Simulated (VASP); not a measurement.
# Na in VASP: single point with PBE

Aim: the single point of Na with PBE.

Program: VASP 6.6.1. These are calculated values, not measurements. Logs are shortened: lines on timing, memory, paths and dates and some standing lists are left out, and cuts for length are marked.

## Step 1: The cell of the first run

The cell holds a sublattice, 1 atom: a = 3.815 Å, b = 3.815 Å, c = 3.815 Å, α = 90.00°, β = 90.00°, γ = 90.00°.

## Step 2: Single point, PBE

Input file INCAR:

```
SYSTEM = Na
ALGO     = Normal         ! electronic algorithm
EDIFF    = 1E-6           ! SCF threshold, eV
ENCUT    = 400            ! plane-wave cutoff, eV
GGA      = PE             ! functional
GGA_COMPAT= .False.      
ISIF     = 2              ! what is computed and relaxed
ISMEAR   = 0              ! smearing method
LASPH    = .True.         ! aspherical terms in the spheres
LCHARG   = .False.        ! write CHGCAR
LREAL    = .False.        ! projectors in reciprocal space
LWAVE    = .False.        ! write WAVECAR
NBANDS   = 10             ! bands
NELM     = 120            ! most SCF steps
PREC     = Accurate       ! precision mode
SIGMA    = 0.1            ! smearing width, eV
```

Input file KPOINTS:

```
k-points
0
Gamma
  8 8 8
  0 0 0
```

Input file POSCAR:

```
Na
1.0
    3.8153739100      0.0000000000      0.0000000000
    0.0000000000      3.8153739100      0.0000000000
    0.0000000000      0.0000000000      3.8153739100
Na
1
Direct
    0.0000000000      0.0000000000      0.0000000000
```

Potentials or basis: VASP PAW PBE potentials, release 64 (Na_pv).

Started as:

```console
> cat potpaw_PBE.64/Na_pv/POTCAR > POTCAR
> mpirun -np 1 vasp_std > vasp.out
```

OUTCAR:

```text
SYSTEM = Na
   EDIFF = 1E-6
   ENCUT = 400
   GGA = PE
   ISIF = 2
   ISMEAR = 0
   LASPH = .True.
   LREAL = .False.
   NELM = 120
   PREC = Accurate

 ion  position               nearest neighbor table
   1  0.000  0.000  0.000-

  LATTYP: Found a simple cubic cell.
 ALAT       =     3.8153739100

  Lattice vectors:

 A1 = (   3.8153739100,   0.0000000000,   0.0000000000)
 A2 = (   0.0000000000,   3.8153739100,   0.0000000000)
 A3 = (   0.0000000000,   0.0000000000,   3.8153739100)

Analysis of symmetry for initial positions (statically):
=====================================================================
 Subroutine PRICEL returns:
 Original cell was already a primitive cell.

 Routine SETGRP: Setting up the symmetry group for a
 simple cubic supercell.

 Subroutine GETGRP returns: Found 48 space group operations
 (whereof 48 operations were pure point group operations)
 out of a pool of 48 trial point group operations.

The static configuration has the point symmetry O_h .

Analysis of symmetry for dynamics (positions and initial velocities):
=====================================================================
 Subroutine PRICEL returns:
 Original cell was already a primitive cell.

 Routine SETGRP: Setting up the symmetry group for a
 simple cubic supercell.

 Subroutine GETGRP returns: Found 48 space group operations
 (whereof 48 operations were pure point group operations)
 out of a pool of 48 trial point group operations.

The dynamic configuration has the point symmetry O_h .

 Subroutine INISYM returns: Found 48 space group operations
 (whereof 48 operations are pure point group operations),
 and found     1 'primitive' translations

----------------------------------------------------------------------------------------

                                     Primitive cell

  volume of cell :      55.5407

  direct lattice vectors                    reciprocal lattice vectors
     3.815373910  0.000000000  0.000000000     0.262097510  0.000000000  0.000000000
     0.000000000  3.815373910  0.000000000     0.000000000  0.262097510  0.000000000
     0.000000000  0.000000000  3.815373910     0.000000000  0.000000000  0.262097510

  length of vectors
     3.815373910  3.815373910  3.815373910     0.262097510  0.262097510  0.262097510

  position of ions in fractional coordinates (direct lattice)
     0.000000000  0.000000000  0.000000000

  ion indices of the primitive-cell ions
   primitive index   ion index
                 1           1

----------------------------------------------------------------------------------------

 KPOINTS: k-points

Automatic generation of k-mesh.
 Grid dimensions read from file:
 generate k-points for:    8    8    8

 Generating k-lattice:

  Cartesian coordinates                     Fractional coordinates (reciprocal lattice)
     0.032762189  0.000000000  0.000000000     0.125000000  0.000000000  0.000000000
     0.000000000  0.032762189  0.000000000     0.000000000  0.125000000  0.000000000
     0.000000000  0.000000000  0.032762189     0.000000000  0.000000000  0.125000000

  Length of vectors
     0.032762189  0.032762189  0.032762189

  Shift w.r.t. Gamma in fractional coordinates (k-lattice)
     0.000000000  0.000000000  0.000000000

 Subroutine IBZKPT returns following result:
 ===========================================

 Found     35 irreducible k-points:

 Following reciprocal coordinates:
            Coordinates               Weight
  0.000000  0.000000  0.000000      1.000000
  0.125000  0.000000  0.000000      6.000000
  0.250000  0.000000  0.000000      6.000000
  0.375000  0.000000  0.000000      6.000000
  0.500000  0.000000  0.000000      3.000000
  0.125000  0.125000  0.000000     12.000000
[... 16 lines left out ...]
  0.375000  0.375000  0.125000     24.000000
  0.500000  0.375000  0.125000     24.000000
 [... further k-points ...]
   k-points           NKPTS =     35   k-points in BZ     NKDIM =     35   number of bands    NBANDS=     10
   number of dos      NEDOS =    301   number of ions     NIONS =      1
   total plane-waves  NPLWV =  21952
   dimension x,y,z NGX =    28 NGY =   28 NGZ =   28
   dimension x,y,z NGXF=    56 NGYF=   56 NGZF=   56
   ions per type =               1
   NGX,Y,Z   is equivalent  to a cutoff of  12.20, 12.20, 12.20 a.u.
   NGXF,Y,Z  is equivalent  to a cutoff of  24.40, 24.40, 24.40 a.u.
 SYSTEM =  Na
   PREC   = accura    normal or accurate (medium, high low for compatibility)
   ISTART =      0    job   : 0-new  1-cont  2-samecut
   ICHARG =      2    charge: 1-file 2-atom 10-const
   ISPIN  =      1    spin polarized calculation?
   LNONCOLLINEAR =      F non collinear calculations
   LSORBIT =      F    spin-orbit coupling
   LASPH  =      T    aspherical Exc in radial PAW
   ENCUT  =  400.0 eV  29.40 Ry    5.42 a.u.   6.22  6.22  6.22*2*pi/ulx,y,z
   NELM   =    120;   NELMIN=  2; NELMDL= -5     # of ELM steps
   EDIFF  = 0.1E-05   stopping-criterion for ELM
   LREAL  =      F    real-space projection
[... 7 lines left out ...]
   TEBEG  =    0.0;   TEEND  =   0.0 temperature during run
   PSTRESS=    0.0 pullay stress
   NELECT =       7.0000    total number of electrons
   NUPDOWN=      -1.0000    fix difference up-down
   EMIN   =  10.00;   EMAX   =-10.00  energy-range for DOS
   EFERMI =   0.00;   METHOD = LEGACY
   ISMEAR =     0;   SIGMA  =   0.10  broadening in eV -4-tet -1-fermi 0-gaus
   EFERMI_NEDOS =   21; number of points for ismear=-14 and -15
   IALGO  =     38    algorithm
   IMIX   =      4    mixing-type and parameters
     AMIX     =   0.40;   BMIX     =  1.00
     AMIX_MAG =   1.60;   BMIX_MAG =  1.00
  volume/ion in A,a.u.               =      55.54       374.81
  Fermi-wavevector in a.u.,A,eV,Ry     =   0.820799  1.551086  9.166405  0.673712
  Thomas-Fermi vector in A             =   1.931846
   LORBIT       =      0    0 simple, 1 ext, 2 COOP (PROOUT), +10 PAW based schemes
   GGA     = PE    functional components
   LHFCALC =     F    Hartree Fock is set to
   AEXX    =    0.0000 exact exchange contribution
   IVDW    =     0    specifies the selected vdW correction
   LEPSILON=     F    determine dielectric tensor
   LRPA    =     F    only Hartree local field effects (RPA)
 non-spin polarized calculation
 Gauss-broadening in eV      SIGMA  =   0.10
  energy-cutoff  :      400.00
  volume of cell :       55.54
 maximum number of plane-waves:      1024
 NGX is ok and might be reduce to    28
   NGX = 13   NGY = 13   NGZ = 13

 number of electron       6.9999999 magnetization

 Free energy of the ion-electron system (eV)
  ---------------------------------------------------
  ext. energy  EPLUGINS =         0.00000000
  ---------------------------------------------------
  free energy    TOTEN  =        -1.12838595 eV

  energy without entropy =       -1.12721493  energy(sigma->0) =       -1.12780044

 E-fermi :  -0.5549     XC(G=0):  -5.5239

 val. band max:       -0.6509145749   @ k =   0.5000   0.0000   0.0000
 cond. band min:      -0.4847039313   @ k =   0.5000   0.1250   0.0000
 fundamental gap:      0.1662106436
 Fermi energy:        -0.5548713045

 k-point     1 :       0.0000    0.0000    0.0000
  band No.  band energies     occupation
      1     -25.9610      2.00000
      2     -25.9610      2.00000
      3     -25.9610      2.00000
      4      -3.1415      2.00000
      5       6.2881      0.00000
      6       6.2881      0.00000
      7       6.9221      0.00000
      8       6.9221      0.00000
      9       6.9221      0.00000
     10       8.9746      0.00000

 k-point     2 :       0.1250    0.0000    0.0000
  band No.  band energies     occupation
      1     -25.9629      2.00000
      2     -25.9607      2.00000
      3     -25.9607      2.00000
      4      -2.9768      2.00000
      5       4.5346      0.00000
      6       6.4393      0.00000
      7       7.0657      0.00000
      8       7.0657      0.00000
      9       7.9439      0.00000
     10      10.1210      0.00000

 k-point     3 :       0.2500    0.0000    0.0000
  band No.  band energies     occupation
      1     -25.9681      2.00000
      2     -25.9603      2.00000
      3     -25.9603      2.00000
      4      -2.4850      2.00000
      5       2.5906      0.00000
      6       6.8839      0.00000
      7       7.4968      0.00000
      8       7.4968      0.00000
      9       8.6025      0.00000
     10      12.1240      0.00000

 k-point     4 :       0.3750    0.0000    0.0000
  band No.  band energies     occupation
      1     -25.9731      2.00000
      2     -25.9599      2.00000
      3     -25.9599      2.00000
      4      -1.6734      2.00000
      5       0.8864      0.00000
      6       7.5664      0.00000
      7       8.2171      0.00000
      8       8.2171      0.00000
      9       9.3590      0.00000
     10      10.5331      0.00000
[... 222 lines left out ...]
 k-point    22 :       0.5000    0.2500    0.1250
  band No.  band energies     occupation
      1     -25.9743      2.00000
      2     -25.9665      2.00000
      3     -25.9612      2.00000
      4       0.1735      0.00000
      5       0.3302      0.00000
      6       5.1115      0.00000
      7       5.3370      0.00000
      8       7.8180      0.00000
      9       7.9123      0.00000
     10      12.3835      0.00000

 k-point    23 :       0.3750    0.3750    0.1250
  band No.  band energies     occupation
      1     -25.9717      2.00000
      2     -25.9717      2.00000
      3     -25.9609      2.00000
      4      -0.0668      0.00000
      5       2.2206      0.00000
      6       2.7130      0.00000
      7       4.9374      0.00000
      8       7.5467      0.00000
      9       9.5308      0.00000
     10      10.4586      0.00000

 k-point    24 :       0.5000    0.3750    0.1250
  band No.  band energies     occupation
      1     -25.9738      2.00000
      2     -25.9716      2.00000
      3     -25.9609      2.00000
      4       0.9799      0.00000
      5       1.0888      0.00000
      6       3.5140      0.00000
      7       3.6394      0.00000
      8       8.5532      0.00000
      9       8.5536      0.00000
     10      11.0059      0.00000

 [... further k-points ...]

------------------------ aborting loop because EDIFF is reached ----------------------------------------

  FORCE on cell =-STRESS in cart. coord.  units (eV):
  Direction    XX          YY          ZZ          XY          YZ          ZX
  --------------------------------------------------------------------------------------
  -------------------------------------------------------------------------------------
  Total       -0.4362311     -0.4362311     -0.4362311      0.0000000     -0.0000000      0.0000000
  in kB      -12.5839178    -12.5839178    -12.5839178      0.0000000     -0.0000000      0.0000000
  external PRESSURE =     -12.5839178 kB  Pullay stress =       0.0000000 kB

 VOLUME and BASIS-vectors are now :
 -----------------------------------------------------------------------------
  energy-cutoff  :      400.00
  volume of cell :       55.54
      direct lattice vectors                 reciprocal lattice vectors
     3.815373910  0.000000000  0.000000000     0.262097510  0.000000000  0.000000000
     0.000000000  3.815373910  0.000000000     0.000000000  0.262097510  0.000000000
     0.000000000  0.000000000  3.815373910     0.000000000  0.000000000  0.262097510

 POSITION                                       TOTAL-FORCE (eV/Angst)
 -----------------------------------------------------------------------------------
      0.00000      0.00000      0.00000         0.000000      0.000000      0.000000
 -----------------------------------------------------------------------------------
    total drift:                               -0.000000     -0.000000     -0.000000

  FREE ENERGIE OF THE ION-ELECTRON SYSTEM (eV)
  ---------------------------------------------------
  free  energy   TOTEN  =        -1.1283859506 eV

  energy  without entropy=       -1.1272149256  energy(sigma->0) =       -1.12780044
```

Run time: 21 s. Hardware: 1 thread of Intel Xeon 8259CL, shared host; peak memory 0.15 GiB.

What came out:

- Free energy: -1.1284 eV
- Pressure: -1.3 GPa
- Band gap on the k mesh: zero (an odd number of electrons rules out a gap without spin polarisation)

Levels at points of the mesh, in eV from the Fermi level:
```
           k point  band 1  band 2  band 3  band 4  band 5  band 6  band 7  band 8
(0.00, 0.00, 0.00)  -25.41  -25.41  -25.41   -2.59    6.84    6.84    7.48    7.48
(0.50, 0.00, 0.00)  -25.42  -25.40  -25.40   -0.10    0.12    8.64    9.76    9.76
(0.50, 0.50, 0.00)  -25.42  -25.42  -25.40    2.33    2.33    2.69    2.89   11.64
(0.50, 0.50, 0.50)  -25.42  -25.42  -25.42    4.52    4.52    4.52    4.98    4.98
```
